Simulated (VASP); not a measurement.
# MnSi (R3) in VASP: single point with PBE

Aim: the single point of MnSi with PBE.

All numbers are computed with VASP 6.6.1; they aren't measurements. Logs are shortened: lines on timing, memory, paths and dates and some standing lists are left out, and cuts for length are marked.

### 1 The cell of the first run

It takes space group R3 (No. 146, trigonal). The conventional cell has a = 6.699 Å, b = 6.699 Å, c = 7.566 Å, α = 90.00°, β = 90.00°, γ = 120.00°. Mn (site symmetry 1) has 7 Si at 2.35 to 2.64 Å and 6 Mn at 2.69 to 2.93 Å within 3.1 Å. Mn (site symmetry 3) has 7 Si at 2.24 to 2.53 Å and 6 Mn at 2.84 to 2.85 Å within 3.0 Å. Si (site symmetry 1) has 7 Mn at 2.35 to 2.62 Å and 6 Si at 2.72 to 2.98 Å within 3.1 Å. Si (site symmetry 3) has 7 Mn at 2.24 to 2.64 Å and 6 Si at 2.84 to 2.89 Å within 3.0 Å.

### 2 Single point, PBE

The input, INCAR:

```
SYSTEM = MnSi
PREC = Accurate ; ENCUT = 500
EDIFF = 1E-6 ; ISMEAR = 0
SIGMA = 0.1 ; LREAL = .False.
LASPH = .True. ; NELM = 120
ALGO = Normal ; ISIF = 2
LWAVE = .False. ; LCHARG = .True.
GGA = PE ; LELF = .True.
LVHAR = .True. ; NBANDS = 44
GGA_COMPAT = .False.
```

The input, KPOINTS:

```
Automatic mesh
0
Gamma
  6 6 14
  0 0 0
```

The input, POSCAR:

```
MnSi
1.0
    6.6994692722      0.0000000000      0.0000382553
   -3.3497346360      5.8019105817     -0.0000302420
   -3.3497207032      1.9339655198      2.5219649299
Mn Si
4 4
Direct
    0.1349277025      0.6308775366      0.3679355252
    0.8638863352      0.8650773597      0.3679284483
    0.3691239098      0.1361225437      0.3679313771
    0.6384724920      0.3615179098      0.9154333534
    0.8429999379      0.3501413511      0.6509644224
    0.1581024708      0.1570002304      0.6509620227
    0.6498560126      0.8418889170      0.6509644888
    0.3426311392      0.6573741517      0.0278803621
```

Potentials or basis: VASP PAW PBE potentials, release 64 (Mn_pv, Si).

Command:

```sh
$ cat potpaw_PBE.64/Mn_pv/POTCAR potpaw_PBE.64/Si/POTCAR > POTCAR
$ mpirun -np 1 vasp_std > vasp.out
```

OUTCAR:

```text
SYSTEM = MnSi
   PREC = Accurate
   ENCUT = 500
   EDIFF = 1E-6
   ISMEAR = 0
   LREAL = .False.
   LASPH = .True.
   NELM = 120
   ISIF = 2
   GGA = PE

 ion  position               nearest neighbor table
   1  0.135  0.631  0.368-   5 2.35   8 2.37   7 2.39   6 2.45   6 2.58   7 2.62   8 2.64   3 2.69
                             2 2.69   4 2.84   4 2.85   2 2.93   3 2.93
   2  0.864  0.865  0.368-   6 2.35   8 2.37   5 2.39   7 2.45   7 2.58   5 2.62   8 2.64   3 2.69
                             1 2.69   4 2.84   4 2.85   1 2.93   3 2.93
   3  0.369  0.136  0.368-   7 2.35   8 2.37   6 2.39   5 2.45   5 2.58   6 2.62   8 2.64   1 2.69
                             2 2.69   4 2.84   4 2.85   2 2.93   1 2.93
   4  0.638  0.362  0.915-   8 2.24   6 2.46   7 2.46   5 2.46   5 2.53   7 2.53   6 2.53   3 2.84
                             2 2.84   1 2.84   3 2.85   1 2.85   2 2.85
   5  0.843  0.350  0.651-   1 2.35   2 2.39   3 2.45   4 2.46   4 2.53   3 2.58   2 2.62   6 2.72
                             7 2.72   8 2.84   8 2.89   6 2.98   7 2.98
   6  0.158  0.157  0.651-   2 2.35   3 2.39   1 2.45   4 2.46   4 2.53   1 2.58   3 2.62   5 2.72
                             7 2.72   8 2.84   8 2.89   5 2.98   7 2.98
   7  0.650  0.842  0.651-   3 2.35   1 2.39   2 2.45   4 2.46   4 2.53   2 2.58   1 2.62   5 2.72
                             6 2.72   8 2.84   8 2.89   6 2.98   5 2.98
   8  0.343  0.657  0.028-   4 2.24   1 2.37   3 2.37   2 2.37   3 2.64   2 2.64   1 2.64   7 2.84
                             5 2.84   6 2.84   7 2.89   5 2.89   6 2.89

  LATTYP: Found a trigonal (rhomboedric) cell.
 ALAT       =     4.6175165023
 COS(alpha) =    -0.0525266017

  Lattice vectors:

 A1 = (   0.0000139328,  -3.8679450619,   2.5219951719)
 A2 = (   3.3497485690,   1.9339655198,   2.5220031852)
 A3 = (  -3.3497207032,   1.9339655198,   2.5219649299)

Analysis of symmetry for initial positions (statically):
=====================================================================
 Subroutine PRICEL returns:
 Original cell was already a primitive cell.

 Routine SETGRP: Setting up the symmetry group for a
 trigonal (rhombohedral) supercell.

 Subroutine GETGRP returns: Found  1 space group operations
 (whereof  1 operations were pure point group operations)
 out of a pool of 12 trial point group operations.

The static configuration has the point symmetry C_1 .

Analysis of symmetry for dynamics (positions and initial velocities):
=====================================================================
 Subroutine PRICEL returns:
 Original cell was already a primitive cell.

 Routine SETGRP: Setting up the symmetry group for a
 trigonal (rhombohedral) supercell.

 Subroutine GETGRP returns: Found  1 space group operations
 (whereof  1 operations were pure point group operations)
 out of a pool of 12 trial point group operations.

The dynamic configuration has the point symmetry C_1 .

 Subroutine INISYM returns: Found  1 space group operations
 (whereof  1 operations are pure point group operations),
 and found     1 'primitive' translations

----------------------------------------------------------------------------------------

                                     Primitive cell

  volume of cell :      98.0290

  direct lattice vectors                    reciprocal lattice vectors
     6.699469272  0.000000000  0.000038255     0.149264800  0.086178762  0.132170212
    -3.349734636  5.801910582 -0.000030242     0.000000755  0.172356764 -0.132170557
    -3.349720703  1.933965520  2.521964930    -0.000002264  0.000000760  0.396512630

  length of vectors
     6.699469272  6.699469272  4.617484004     0.217199734  0.217200162  0.396512630

  position of ions in fractional coordinates (direct lattice)
     0.134927703  0.630877537  0.367935525
     0.863886335  0.865077360  0.367928448
     0.369123910  0.136122544  0.367931377
     0.638472492  0.361517910  0.915433353
     0.842999938  0.350141351  0.650964422
     0.158102471  0.157000230  0.650962023
     0.649856013  0.841888917  0.650964489
     0.342631139  0.657374152  0.027880362

  ion indices of the primitive-cell ions
   primitive index   ion index
                 1           1
                 2           2
                 3           3
                 4           4
                 5           5
                 6           6
                 7           7
                 8           8

----------------------------------------------------------------------------------------

 KPOINTS: Automatic mesh

Automatic generation of k-mesh.
 Grid dimensions read from file:
 generate k-points for:    6    6   14

 Generating k-lattice:

  Cartesian coordinates                     Fractional coordinates (reciprocal lattice)
     0.024877467  0.014363127  0.022028369     0.166666667  0.000000000  0.000000000
     0.000000126  0.028726127 -0.022028426    -0.000000000  0.166666667  0.000000000
    -0.000000162  0.000000054  0.028322331     0.000000000 -0.000000000  0.071428571

  Length of vectors
     0.036199956  0.036200027  0.028322331

  Shift w.r.t. Gamma in fractional coordinates (k-lattice)
     0.000000000  0.000000000  0.000000000

 -----------------------------------------------------------------------------
|                                                                             |
|           W    W    AA    RRRRR   N    N  II  N    N   GGGG   !!!           |
|           W    W   A  A   R    R  NN   N  II  NN   N  G    G  !!!           |
|           W    W  A    A  R    R  N N  N  II  N N  N  G       !!!           |
|           W WW W  AAAAAA  RRRRR   N  N N  II  N  N N  G  GGG   !            |
|           WW  WW  A    A  R   R   N   NN  II  N   NN  G    G                |
|           W    W  A    A  R    R  N    N  II  N    N   GGGG   !!!           |
|                                                                             |
|     Your reciprocal lattice and k-lattice belong to different lattice       |
|     classes:                                                                |
|                                                                             |
|        The reciprocal lattice is rhombohedral (trigonal),                   |
|        whereas your k-lattice is base-centered monoclinic.                  |
|                                                                             |
|     Results are often still useful ...                                      |
|                                                                             |
 -----------------------------------------------------------------------------

 WARNING: IBZKPT: internal override: KBLOWUP is changed to .FALSE.
      ... skipping the blow-up phase ...

 Subroutine IBZKPT returns following result:
 ===========================================

 Found    256 irreducible k-points:

 Following reciprocal coordinates:
            Coordinates               Weight
  0.000000  0.000000  0.000000      1.000000
  0.166667  0.000000  0.000000      2.000000
  0.333333  0.000000  0.000000      2.000000
  0.500000  0.000000  0.000000      1.000000
 -0.000000  0.166667 -0.000000      2.000000
  0.166667  0.166667 -0.000000      2.000000
[... 16 lines left out ...]
  0.333333  0.000000  0.071429      2.000000
  0.500000  0.000000  0.071429      2.000000
 [... further k-points ...]
   k-points           NKPTS =    256   k-points in BZ     NKDIM =    256   number of bands    NBANDS=     44
   number of dos      NEDOS =    301   number of ions     NIONS =      8
   total plane-waves  NPLWV =  90000
   dimension x,y,z NGX =    50 NGY =   50 NGZ =   36
   dimension x,y,z NGXF=   100 NGYF=  100 NGZF=   72
   ions per type =               4   4
   NGX,Y,Z   is equivalent  to a cutoff of  12.41, 12.41, 12.96 a.u.
   NGXF,Y,Z  is equivalent  to a cutoff of  24.81, 24.81, 25.92 a.u.
 SYSTEM =  MnSi
   PREC   = accura    normal or accurate (medium, high low for compatibility)
   ISTART =      0    job   : 0-new  1-cont  2-samecut
   ICHARG =      2    charge: 1-file 2-atom 10-const
   ISPIN  =      1    spin polarized calculation?
   LNONCOLLINEAR =      F non collinear calculations
   LSORBIT =      F    spin-orbit coupling
   LASPH  =      T    aspherical Exc in radial PAW
   ENCUT  =  500.0 eV  36.75 Ry    6.06 a.u.  12.21 12.21  8.42*2*pi/ulx,y,z
   NELM   =    120;   NELMIN=  2; NELMDL= -5     # of ELM steps
   EDIFF  = 0.1E-05   stopping-criterion for ELM
   LREAL  =      F    real-space projection
   EDIFFG = 0.1E-04   stopping-criterion for IOM
   NSW    =      0    number of steps for IOM
   IBRION =     -1    ionic relax: 0-MD 1-quasi-New 2-CG
   NFREE  =      0    steps in history (QN), initial steepest desc. (CG)
   ISIF   =      2    stress and relaxation
   ISYM   =      2    0-nonsym 1-usesym 2-fastsym
   POTIM  = 0.5000    time-step for ionic-motion
   TEBEG  =    0.0;   TEEND  =   0.0 temperature during run
   PSTRESS=    0.0 pullay stress
   NELECT =      68.0000    total number of electrons
   NUPDOWN=      -1.0000    fix difference up-down
   EMIN   =  10.00;   EMAX   =-10.00  energy-range for DOS
   EFERMI =   0.00;   METHOD = LEGACY
   ISMEAR =     0;   SIGMA  =   0.10  broadening in eV -4-tet -1-fermi 0-gaus
   EFERMI_NEDOS =   21; number of points for ismear=-14 and -15
   IALGO  =     38    algorithm
   IMIX   =      4    mixing-type and parameters
     AMIX     =   0.40;   BMIX     =  1.00
     AMIX_MAG =   1.60;   BMIX_MAG =  1.00
  volume/ion in A,a.u.               =      12.25        82.69
  Fermi-wavevector in a.u.,A,eV,Ry     =   1.449193  2.738578 28.574430  2.100161
  Thomas-Fermi vector in A             =   2.566948
   LORBIT       =      0    0 simple, 1 ext, 2 COOP (PROOUT), +10 PAW based schemes
   GGA     = PE    functional components
   LHFCALC =     F    Hartree Fock is set to
   AEXX    =    0.0000 exact exchange contribution
   IVDW    =     0    specifies the selected vdW correction
   LEPSILON=     F    determine dielectric tensor
   LRPA    =     F    only Hartree local field effects (RPA)
 non-spin polarized calculation
 Gauss-broadening in eV      SIGMA  =   0.10
  energy-cutoff  :      500.00
  volume of cell :       98.03
 maximum number of plane-waves:      2514
 NGX is ok and might be reduce to    50
   NGX = 25   NGY = 25   NGZ = 17

 number of electron      68.0000001 magnetization

 Free energy of the ion-electron system (eV)
  ---------------------------------------------------
  ext. energy  EPLUGINS =         0.00000000
  ---------------------------------------------------
  free energy    TOTEN  =       -60.57723550 eV

  energy without entropy =      -60.52154181  energy(sigma->0) =      -60.54938866

 E-fermi :  10.2328     XC(G=0): -12.5156

 val. band max:       10.2321955573   @ k =   0.3333  -0.3333   0.4286
 cond. band min:      10.2348474142   @ k =   0.0000   0.0000   0.5000
 fundamental gap:      0.0026518569
 Fermi energy:        10.2328165367

 k-point     1 :       0.0000    0.0000    0.0000
  band No.  band energies     occupation
      1     -37.5466      2.00000
      2     -37.5429      2.00000
      3     -37.5427      2.00000
      4     -37.5173      2.00000
      5     -37.5172      2.00000
      6     -37.5077      2.00000
[... 36 lines left out ...]
     43      13.9000      0.00000
     44      13.9002      0.00000

 k-point     2 :       0.1667    0.0000    0.0000
  band No.  band energies     occupation
      1     -37.5547      2.00000
      2     -37.5475      2.00000
      3     -37.5325      2.00000
      4     -37.5214      2.00000
      5     -37.5167      2.00000
      6     -37.5023      2.00000
[... 36 lines left out ...]
     43      13.3976      0.00000
     44      14.0821      0.00000

 k-point     3 :       0.3333    0.0000    0.0000
  band No.  band energies     occupation
      1     -37.5605      2.00000
      2     -37.5543      2.00000
      3     -37.5292      2.00000
      4     -37.5216      2.00000
      5     -37.5158      2.00000
      6     -37.4955      2.00000
[... 976 lines left out ...]
     43      14.1034      0.00000
     44      14.4465      0.00000

 k-point    24 :       0.5000    0.0000    0.0714
  band No.  band energies     occupation
      1     -37.5611      2.00000
      2     -37.5566      2.00000
      3     -37.5281      2.00000
      4     -37.5223      2.00000
      5     -37.5119      2.00000
      6     -37.4934      2.00000
[... 36 lines left out ...]
     43      14.3172      0.00000
     44      14.4610      0.00000

 [... further k-points ...]

------------------------ aborting loop because EDIFF is reached ----------------------------------------

  FORCE on cell =-STRESS in cart. coord.  units (eV):
  Direction    XX          YY          ZZ          XY          YZ          ZX
  --------------------------------------------------------------------------------------
  -------------------------------------------------------------------------------------
  Total      -11.8347607    -11.8342343     -0.0334298      0.0004005     -0.0000493      0.0000121
  in kB     -193.4263592   -193.4177565     -0.5463740      0.0065459     -0.0008055      0.0001971
  external PRESSURE =    -129.1301632 kB  Pullay stress =       0.0000000 kB

 VOLUME and BASIS-vectors are now :
 -----------------------------------------------------------------------------
  energy-cutoff  :      500.00
  volume of cell :       98.03
      direct lattice vectors                 reciprocal lattice vectors
     6.699469272  0.000000000  0.000038255     0.149264800  0.086178762  0.132170212
    -3.349734636  5.801910582 -0.000030242     0.000000755  0.172356764 -0.132170557
    -3.349720703  1.933965520  2.521964930    -0.000002264  0.000000760  0.396512630

 POSITION                                       TOTAL-FORCE (eV/Angst)
 -----------------------------------------------------------------------------------
     -2.44181      4.37187      0.92791         0.007196      0.009905      0.000518
      1.65734      5.73066      0.92791         0.005218     -0.011273      0.000551
      0.78449      1.50134      0.92792        -0.012355      0.001386      0.000444
     -0.00001      3.86791      2.30870        -0.000255      0.000126      0.011169
      2.29422      3.29043      1.64173        -0.001865      0.004231     -0.004374
     -1.64725      2.16984      1.64170         0.004734     -0.000553     -0.004365
     -0.64696      6.14351      1.64171        -0.002710     -0.003796     -0.004366
      0.00003      3.86795      0.07031         0.000037     -0.000025      0.000423
 -----------------------------------------------------------------------------------
    total drift:                               -0.000393      0.000270     -0.000163

  FREE ENERGIE OF THE ION-ELECTRON SYSTEM (eV)
  ---------------------------------------------------
  free  energy   TOTEN  =       -60.5772355025 eV

  energy  without entropy=      -60.5215418127  energy(sigma->0) =      -60.54938866
```

It took 22 min on 1 thread of AMD EPYC 9R45 (Zen 5), shared host; peak memory 0.81 GiB.

What came out:

- Free energy: -60.5772 eV
- Pressure: -12.9 GPa
- Largest force: 0.012 eV/Å
- Band gap on the k mesh: zero (bands 34 and 35 overlap by 0.45 eV)

Forces in eV/Å, atoms in the order of the input:
```
Mn   0.007  0.010  0.001
Mn   0.005 -0.011  0.001
Mn  -0.012  0.001  0.000
Mn   0.000  0.000  0.011
Si  -0.002  0.004 -0.004
Si   0.005 -0.001 -0.004
Si  -0.003 -0.004 -0.004
Si   0.000  0.000  0.000
```

Stress tensor (GPa, compression positive):
```
-19.34   0.00   0.00
  0.00 -19.34   0.00
  0.00   0.00  -0.05
```

Caveat: the cell stands under tension; the run has no spin polarisation. Spin polarisation is off, so any magnetic state and its effect on volume and gap are missing.
